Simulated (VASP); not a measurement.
# SiO2 in VASP: settings compared

The runs below take SiO2 through relaxation of cell and atoms, single point, with RPBE+D3(BJ), PBEsol, r2SCAN, PBE.

Everything below comes from runs of VASP 6.6.1. Logs are shortened: lines on timing, memory, paths and dates and some standing lists are left out, and cuts for length are marked.

### Step 1. The cell of the first run

It takes space group P4_32_12 (No. 96, tetragonal). Conventional cell: a = 4.976 Å, b = 4.976 Å, c = 6.901 Å, α = 90.00°, β = 90.00°, γ = 90.00°. Within 2.1 Å of Si (site symmetry 2) lie 4 O at 1.61 Å. Within 2.1 Å of O (site symmetry 1) lie 2 Si at 1.61 Å.

### Step 2. Relaxation of cell and atoms, RPBE+D3(BJ)

INCAR

```
SYSTEM = SiO2
  PREC = Accurate
  ENCUT = 600
  EDIFF = 1E-7
  ISMEAR = -1
  SIGMA = 0.05
  LREAL = .FALSE.
  LASPH = .TRUE.
  NELM = 80
  ALGO = Normal
  ISIF = 3
  LWAVE = .FALSE.
  LCHARG = .FALSE.
  GGA = RP
  IVDW = 12
  IBRION = 2
  NSW = 60
  EDIFFG = -0.01
```

KPOINTS

```
Automatic mesh
0
G
  6 6 4
  0 0 0
```

POSCAR

```
SiO2
1.0
    4.9755888200      0.0000000000      0.0000000000
    0.0000000000      4.9755888200      0.0000000000
    0.0000000000      0.0000000000      6.9008894400
Si O
4 8
Direct
    0.8032465600      0.8032465600      0.5000000000
    0.6967534400      0.3032465600      0.2500000000
    0.3032465600      0.6967534400      0.7500000000
    0.1967534400      0.1967534400      0.0000000000
    0.7617576300      0.1103870700      0.4320415600
    0.8896129300      0.2382423700      0.0679584400
    0.1103870700      0.7617576300      0.5679584400
    0.2617576300      0.3896129300      0.8179584400
    0.2382423700      0.8896129300      0.9320415600
    0.7382423700      0.6103870700      0.3179584400
    0.3896129300      0.2617576300      0.1820415600
    0.6103870700      0.7382423700      0.6820415600
```

Potentials or basis: VASP PAW PBE potentials, release 64 (Si, O).

Launch:

```bash
cat potpaw_PBE.64/Si/POTCAR potpaw_PBE.64/O/POTCAR > POTCAR
mpirun -np 1 vasp_std > vasp.out
```

OUTCAR:

```text
SYSTEM = SiO2
   PREC = Accurate
   ENCUT = 600
   EDIFF = 1E-7
   ISMEAR = -1
   LREAL = .FALSE.
   LASPH = .TRUE.
   NELM = 80
   ISIF = 3
   GGA = RP
   IVDW = 12
   IBRION = 2
   NSW = 60
   EDIFFG = -0.01
 IVDW          = 12

 ion  position               nearest neighbor table
   1  0.803  0.803  0.500-   5 1.61   7 1.61  10 1.61  12 1.61   2 3.07   3 3.07   2 3.07   3 3.07

   2  0.697  0.303  0.250-  10 1.61  11 1.61   5 1.61   6 1.61   1 3.07   4 3.07   1 3.07   4 3.07

   3  0.303  0.697  0.750-   8 1.61  12 1.61   9 1.61   7 1.61   1 3.07   4 3.07   4 3.07   1 3.07

   4  0.197  0.197  0.000-   6 1.61   9 1.61   8 1.61  11 1.61   2 3.07   3 3.07   3 3.07   2 3.07

   5  0.762  0.110  0.432-   1 1.61   2 1.61
   6  0.890  0.238  0.068-   4 1.61   2 1.61
   7  0.110  0.762  0.568-   1 1.61   3 1.61
   8  0.262  0.390  0.818-   3 1.61   4 1.61
   9  0.238  0.890  0.932-   4 1.61   3 1.61
  10  0.738  0.610  0.318-   2 1.61   1 1.61
  11  0.390  0.262  0.182-   2 1.61   4 1.61
  12  0.610  0.738  0.682-   3 1.61   1 1.61

  LATTYP: Found a simple tetragonal cell.
 ALAT       =     4.9755888200
 C/A-ratio  =     1.3869493018

  Lattice vectors:

 A1 = (   4.9755888200,   0.0000000000,   0.0000000000)
 A2 = (   0.0000000000,   4.9755888200,   0.0000000000)
 A3 = (   0.0000000000,   0.0000000000,   6.9008894400)

Analysis of symmetry for initial positions (statically):
=====================================================================
 Subroutine PRICEL returns:
 Original cell was already a primitive cell.

 Routine SETGRP: Setting up the symmetry group for a
 simple tetragonal supercell.

 Subroutine GETGRP returns: Found  8 space group operations
 (whereof  2 operations were pure point group operations)
 out of a pool of 16 trial point group operations.

The static configuration has the point symmetry C_2 .
 The point group associated with its full space group is D_4 .

Analysis of symmetry for dynamics (positions and initial velocities):
=====================================================================
 Subroutine PRICEL returns:
 Original cell was already a primitive cell.

 Routine SETGRP: Setting up the symmetry group for a
 simple tetragonal supercell.

 Subroutine GETGRP returns: Found  8 space group operations
 (whereof  2 operations were pure point group operations)
 out of a pool of 16 trial point group operations.

The dynamic configuration has the point symmetry C_2 .
 The point group associated with its full space group is D_4 .

 Subroutine INISYM returns: Found  8 space group operations
 (whereof  2 operations are pure point group operations),
 and found     1 'primitive' translations

----------------------------------------------------------------------------------------

                                     Primitive cell

  volume of cell :     170.8418

  direct lattice vectors                    reciprocal lattice vectors
     4.975588820  0.000000000  0.000000000     0.200981238  0.000000000  0.000000000
     0.000000000  4.975588820  0.000000000     0.000000000  0.200981238  0.000000000
     0.000000000  0.000000000  6.900889440     0.000000000  0.000000000  0.144908857

  length of vectors
     4.975588820  4.975588820  6.900889440     0.200981238  0.200981238  0.144908857

  position of ions in fractional coordinates (direct lattice)
     0.803246560  0.803246560  0.500000000
     0.696753440  0.303246560  0.250000000
     0.303246560  0.696753440  0.750000000
     0.196753440  0.196753440  0.000000000
     0.761757630  0.110387070  0.432041560
     0.889612930  0.238242370  0.067958440
     0.110387070  0.761757630  0.567958440
     0.261757630  0.389612930  0.817958440
     0.238242370  0.889612930  0.932041560
     0.738242370  0.610387070  0.317958440
     0.389612930  0.261757630  0.182041560
     0.610387070  0.738242370  0.682041560

  ion indices of the primitive-cell ions
   primitive index   ion index
                 1           1
                 2           2
                 3           3
                 4           4
                 5           5
                 6           6
                 7           7
                 8           8
                 9           9
                10          10
                11          11
                12          12

----------------------------------------------------------------------------------------

 KPOINTS: Automatic mesh

Automatic generation of k-mesh.
 Grid dimensions read from file:
 generate k-points for:    6    6    4

 Generating k-lattice:

  Cartesian coordinates                     Fractional coordinates (reciprocal lattice)
     0.033496873  0.000000000  0.000000000     0.166666667  0.000000000  0.000000000
     0.000000000  0.033496873  0.000000000     0.000000000  0.166666667  0.000000000
     0.000000000  0.000000000  0.036227214     0.000000000  0.000000000  0.250000000

  Length of vectors
     0.033496873  0.033496873  0.036227214

  Shift w.r.t. Gamma in fractional coordinates (k-lattice)
     0.000000000  0.000000000  0.000000000

 Subroutine IBZKPT returns following result:
 ===========================================

 Found     30 irreducible k-points:

 Following reciprocal coordinates:
            Coordinates               Weight
  0.000000  0.000000  0.000000      1.000000
  0.166667  0.000000  0.000000      4.000000
  0.333333  0.000000  0.000000      4.000000
  0.500000  0.000000  0.000000      2.000000
  0.166667  0.166667  0.000000      4.000000
  0.333333  0.166667  0.000000      8.000000
[... 16 lines left out ...]
  0.333333  0.000000  0.500000      4.000000
  0.500000  0.000000  0.500000      2.000000
 [... further k-points ...]
   k-points           NKPTS =     30   k-points in BZ     NKDIM =     30   number of bands    NBANDS=     39
   number of dos      NEDOS =    301   number of ions     NIONS =     12
   total plane-waves  NPLWV =  89600
   dimension x,y,z NGX =    40 NGY =   40 NGZ =   56
   dimension x,y,z NGXF=    80 NGYF=   80 NGZF=  112
   ions per type =               4   8
   NGX,Y,Z   is equivalent  to a cutoff of  13.36, 13.36, 13.49 a.u.
   NGXF,Y,Z  is equivalent  to a cutoff of  26.73, 26.73, 26.98 a.u.
 SYSTEM =  SiO2
   PREC   = accura    normal or accurate (medium, high low for compatibility)
   ISTART =      0    job   : 0-new  1-cont  2-samecut
   ICHARG =      2    charge: 1-file 2-atom 10-const
   ISPIN  =      1    spin polarized calculation?
   LNONCOLLINEAR =      F non collinear calculations
   LSORBIT =      F    spin-orbit coupling
   LASPH  =      T    aspherical Exc in radial PAW
   ENCUT  =  600.0 eV  44.10 Ry    6.64 a.u.   9.94  9.94 13.78*2*pi/ulx,y,z
   NELM   =     80;   NELMIN=  2; NELMDL= -5     # of ELM steps
   EDIFF  = 0.1E-06   stopping-criterion for ELM
   LREAL  =      F    real-space projection
   EDIFFG = -.1E-01   stopping-criterion for IOM
   NSW    =     60    number of steps for IOM
   IBRION =      2    ionic relax: 0-MD 1-quasi-New 2-CG
   NFREE  =      1    steps in history (QN), initial steepest desc. (CG)
   ISIF   =      3    stress and relaxation
   ISYM   =      2    0-nonsym 1-usesym 2-fastsym
   POTIM  = 0.5000    time-step for ionic-motion
   TEBEG  =    0.0;   TEEND  =   0.0 temperature during run
   PSTRESS=    0.0 pullay stress
   NELECT =      64.0000    total number of electrons
   NUPDOWN=      -1.0000    fix difference up-down
   EMIN   =  10.00;   EMAX   =-10.00  energy-range for DOS
   EFERMI =   0.00;   METHOD = LEGACY
   ISMEAR =    -1;   SIGMA  =   0.05  broadening in eV -4-tet -1-fermi 0-gaus
   EFERMI_NEDOS =   21; number of points for ismear=-14 and -15
   IALGO  =     38    algorithm
   IMIX   =      4    mixing-type and parameters
     AMIX     =   0.40;   BMIX     =  1.00
     AMIX_MAG =   1.60;   BMIX_MAG =  1.00
  volume/ion in A,a.u.               =      14.24        96.07
  Fermi-wavevector in a.u.,A,eV,Ry     =   1.180149  2.230158 18.949534  1.392751
  Thomas-Fermi vector in A             =   2.316447
   LORBIT       =      0    0 simple, 1 ext, 2 COOP (PROOUT), +10 PAW based schemes
   GGA     = RP    functional components
   LHFCALC =     F    Hartree Fock is set to
   AEXX    =    0.0000 exact exchange contribution
   IVDW    =    12    specifies the selected vdW correction
   LEPSILON=     F    determine dielectric tensor
   LRPA    =     F    only Hartree local field effects (RPA)
 conjugate gradient relaxation of ions
 non-spin polarized calculation
  energy-cutoff  :      600.00
  volume of cell :      170.84
 maximum number of plane-waves:      5726
 NGX is ok and might be reduce to    40
   NGX = 19   NGY = 19   NGZ = 27

--------------------------------------- Ionic step        1  -------------------------------------------

 number of electron      63.9999997 magnetization

 Free energy of the ion-electron system (eV)
  ---------------------------------------------------
  ext. energy  EPLUGINS =         0.00000000
  ---------------------------------------------------
  free energy    TOTEN  =       -91.09962155 eV

  energy without entropy =      -91.09962155  energy(sigma->0) =      -91.09962155

------------------------ aborting loop because EDIFF is reached ----------------------------------------

 Edisp (eV)   -4.92425

 E8    (eV) :    -2.4994

  FORCE on cell =-STRESS in cart. coord.  units (eV):
  Direction    XX          YY          ZZ          XY          YZ          ZX
  --------------------------------------------------------------------------------------
  -------------------------------------------------------------------------------------
  Total       2.14218     2.14218     2.40756     0.00000     0.00000    -0.00000
  in kB      20.08963    20.08963    22.57846     0.00000     0.00000    -0.00000
  external pressure =       20.92 kB  Pullay stress =        0.00 kB
[... 127 lines left out ...]
  FREE ENERGIE OF THE ION-ELECTRON SYSTEM (eV)
  ---------------------------------------------------
  free  energy   TOTEN  =       -96.0517560068 eV

  energy  without entropy=      -96.0517560067  energy(sigma->0) =      -96.05175601

 E-fermi :   2.0088     XC(G=0):  -8.6800

 val. band max:        1.0042079876   @ k =   0.0000   0.0000   0.0000
 cond. band min:       6.9692619603   @ k =   0.0000   0.0000   0.0000
 fundamental gap:      5.9650539726
 Fermi energy:         2.0087774144

 k-point     1 :       0.0000    0.0000    0.0000
  band No.  band energies     occupation
      1     -18.5740      2.00000
      2     -17.6220      2.00000
      3     -17.6220      2.00000
      4     -16.4741      2.00000
      5     -16.4544      2.00000
      6     -16.4403      2.00000
[... 997 lines left out ...]
     38      10.9700      0.00000
     39      11.2668      0.00000

 [... further k-points ...]

[... ionic steps 4 to 25 ...]

--------------------------------------- Ionic step       26  -------------------------------------------

 number of electron      63.9999996 magnetization

------------------------ aborting loop because EDIFF is reached ----------------------------------------

 Edisp (eV)   -5.68107

 E8    (eV) :    -2.8819
[... 89 lines left out ...]
  energy  without entropy=      -96.2900120835  energy(sigma->0) =      -96.29001208

--------------------------------------- Ionic step       28  -------------------------------------------

 number of electron      63.9999995 magnetization

 Free energy of the ion-electron system (eV)
  ---------------------------------------------------
  ext. energy  EPLUGINS =         0.00000000
  ---------------------------------------------------
  free energy    TOTEN  =       -90.60818507 eV

  energy without entropy =      -90.60818507  energy(sigma->0) =      -90.60818507

 E-fermi :   2.5763     XC(G=0):  -9.0300

 val. band max:        1.4690430923   @ k =   0.0000   0.0000   0.0000
 cond. band min:       7.4505424267   @ k =   0.0000   0.0000   0.0000
 fundamental gap:      5.9814993345
 Fermi energy:         2.5763481798

 k-point     1 :       0.0000    0.0000    0.0000
  band No.  band energies     occupation
      1     -18.1225      2.00000
      2     -17.1368      2.00000
      3     -17.1368      2.00000
      4     -16.0115      2.00000
      5     -15.9336      2.00000
      6     -15.9336      2.00000
[... 997 lines left out ...]
     38      11.5240      0.00000
     39      11.8206      0.00000

 [... further k-points ...]

------------------------ aborting loop because EDIFF is reached ----------------------------------------

 Edisp (eV)   -5.68204

 E8    (eV) :    -2.8824

  FORCE on cell =-STRESS in cart. coord.  units (eV):
  Direction    XX          YY          ZZ          XY          YZ          ZX
  --------------------------------------------------------------------------------------
  -------------------------------------------------------------------------------------
  Total      -0.02953    -0.02953    -0.04642     0.00000     0.00000     0.00000
  in kB      -0.31967    -0.31967    -0.50250     0.00000     0.00000     0.00000
  external pressure =       -0.38 kB  Pullay stress =        0.00 kB
[... 27 lines left out ...]
  FREE ENERGIE OF THE ION-ELECTRON SYSTEM (eV)
  ---------------------------------------------------
  free  energy   TOTEN  =       -96.2902299170 eV

  energy  without entropy=      -96.2902299170  energy(sigma->0) =      -96.29022992

 reached required accuracy - stopping structural energy minimisation
```

It took 32 min on 1 thread of AMD EPYC 9R45 (Zen 5), shared host; peak memory 0.37 GiB.

What came out:

```yaml
Free_energy: -96.2902 eV
Relaxed_volume: 12.34 Å³/atom
Relaxed_cell: a = 4.778 Å, b = 4.778 Å, c = 6.485 Å, α = 90.00°, β = 90.00°, γ = 90.00°
Space_group_after_relaxing_to_0.1_Å: P4_32_12 (No. 96)
Energy_gained_by_relaxing: 22.2 meV/atom
Ionic_steps: 28
Pressure_after_relaxing: 0.0 GPa
Largest_force_after_relaxing: 0.007 eV/Å
Band_gap_on_the_k_mesh: 5.98 eV
Dispersion_energy_per_atom: -0.474 eV
```

Forces on the atoms (eV/Å):
```
Si   0.001  0.001  0.000
Si  -0.001  0.001  0.000
Si   0.001 -0.001  0.000
Si  -0.001 -0.001  0.000
O   -0.004 -0.002 -0.005
O    0.002  0.004  0.005
O   -0.002 -0.004  0.005
O   -0.004  0.002  0.005
O    0.004  0.002 -0.005
O    0.004 -0.002  0.005
O    0.002 -0.004 -0.005
O   -0.002  0.004 -0.005
```

The path:
```csv
step,energy change (eV),largest force (eV/Å),pressure (GPa),volume (Å³)
1,0.0000,0.3671,2.09,170.84
2,0.0033,0.1188,-3.63,175.48
3,-0.0279,0.1580,-0.78,173.07
4,-0.0417,0.1452,-0.67,172.19
5,-0.0528,0.3429,-0.47,170.44
6,-0.0576,0.2868,-0.39,170.08
7,-0.0663,0.2125,-0.16,169.01
8,-0.0674,0.3427,-0.03,168.48
9,-0.0712,0.3389,-0.01,168.21
10,-0.0822,0.3281,0.08,167.41
11,-0.1034,0.3087,0.25,165.81
12,-0.1416,0.2765,0.54,162.64
13,-0.2006,0.2395,0.93,156.41
14,-0.2206,0.2690,1.06,144.37
15,-0.2317,0.2649,1.26,149.05
16,-0.1632,0.7923,-4.15,150.54
17,-0.2410,0.2310,-0.19,149.43
18,-0.2455,0.2541,-1.63,149.64
19,-0.2510,0.1424,-1.02,149.55
20,-0.2586,0.1320,0.38,148.19
21,-0.2594,0.0644,0.04,148.52
22,-0.2618,0.0278,0.06,148.38
23,-0.2648,0.0757,0.14,147.98
24,-0.2645,0.1265,-0.10,148.02
25,-0.2654,0.0419,0.04,148.00
26,-0.2658,0.0317,-0.04,148.04
27,-0.2661,0.0242,-0.23,148.15
28,-0.2664,0.0070,-0.04,148.02
```

Final structure:
```
Si O
1.0
     4.77768    0.00000    0.00000
     0.00000    4.77768    0.00000
     0.00000    0.00000    6.48464
Si O
4 8
Direct
  0.82497 0.82497 0.50000
  0.67503 0.32497 0.25000
  0.32497 0.67503 0.75000
  0.17503 0.17503 0.00000
  0.77294 0.15626 0.45587
  0.84374 0.22706 0.04413
  0.15626 0.77294 0.54413
  0.27294 0.34374 0.79413
  0.22706 0.84374 0.95587
  0.72706 0.65626 0.29413
  0.34374 0.27294 0.20587
  0.65626 0.72706 0.70587
```

Caveat: the PAW data sets were made with another functional, which shifts forces and pressure a little. A k mesh can miss the band edges.

### Step 3. Single point, PBEsol

This run uses another cell than the first one, of 14.79 Å³/atom.

INCAR

```
PREC = Accurate ; ENCUT = 520
EDIFF = 1E-6 ; ISMEAR = -1
SIGMA = 0.05 ; LREAL = False
LASPH = True ; NELM = 80
ALGO = Normal ; ISIF = 2
LWAVE = False ; LCHARG = False
GGA = PS ; NBANDS = 44
```

KPOINTS

```
Automatic mesh
0
Gamma
  6 6 4
```

POSCAR

```
SiO2
1.0
    5.0306291957      0.0000000000      0.0000000000
    0.0000000000      5.0306291957      0.0000000000
    0.0000000000      0.0000000000      7.0127692232
Si O
4 8
Direct
    0.7977288114      0.7977288114      0.5000000000
    0.7022711886      0.2977288114      0.2500000000
    0.2977288114      0.7022711886      0.7500000000
    0.2022711886      0.2022711886      0.0000000000
    0.7602509930      0.1011847063      0.4279690063
    0.8988152937      0.2397490070      0.0720309937
    0.1011847063      0.7602509930      0.5720309937
    0.2602509930      0.3988152937      0.8220309937
    0.2397490070      0.8988152937      0.9279690063
    0.7397490070      0.6011847063      0.3220309937
    0.3988152937      0.2602509930      0.1779690063
    0.6011847063      0.7397490070      0.6779690063
```

Potentials or basis: VASP PAW PBE potentials, release 64 (Si, O).

Launch:

```bash
cat potpaw_PBE.64/Si/POTCAR potpaw_PBE.64/O/POTCAR > POTCAR
mpirun -np 1 vasp_std > vasp.out
```

Wall time 7.2 min (1 thread of Intel Xeon 8259CL, shared host); peak memory 0.37 GiB.

The run converged. Its results:

```
Free energy            : -98.6948 eV
Pressure               : 0.5 GPa
Largest force          : 0.027 eV/Å
Band gap on the k mesh : 5.57 eV
```

Forces in eV/Å, atoms in the order of the input:
```
Si   0.019  0.019  0.000
Si  -0.019  0.019  0.000
Si   0.019 -0.019  0.000
Si  -0.019 -0.019  0.000
O    0.003  0.012  0.015
O   -0.012 -0.003 -0.015
O    0.012  0.003 -0.015
O    0.003 -0.012 -0.015
O   -0.003 -0.012  0.015
O   -0.003  0.012 -0.015
O   -0.012  0.003  0.015
O    0.012 -0.003  0.015
```

Levels at points of the mesh, in eV from the valence-band top:
```csv
k point,band 29,band 30,band 31,band 32,band 33,band 34,band 35,band 36
"(0.00, 0.00, 0.00)",-0.67,-0.28,-0.28,0.00,5.57,8.65,8.65,8.97
"(0.50, 0.00, 0.00)",-0.65,-0.65,-0.48,-0.48,7.57,7.57,9.11,9.11
"(0.50, 0.50, 0.00)",-0.59,-0.59,-0.55,-0.55,8.55,8.55,8.65,8.65
"(0.00, 0.00, 0.50)",-0.52,-0.52,-0.40,-0.40,6.79,6.79,9.25,9.25
"(0.50, 0.00, 0.50)",-0.93,-0.93,-0.17,-0.17,7.82,7.82,8.83,8.83
"(0.50, 0.50, 0.50)",-0.64,-0.64,-0.64,-0.64,9.07,9.07,9.07,9.07
```

Caveat: the PAW data sets were made with another functional, which shifts forces and pressure a little. A k mesh can miss the band edges.

[end of part 1 of 2]
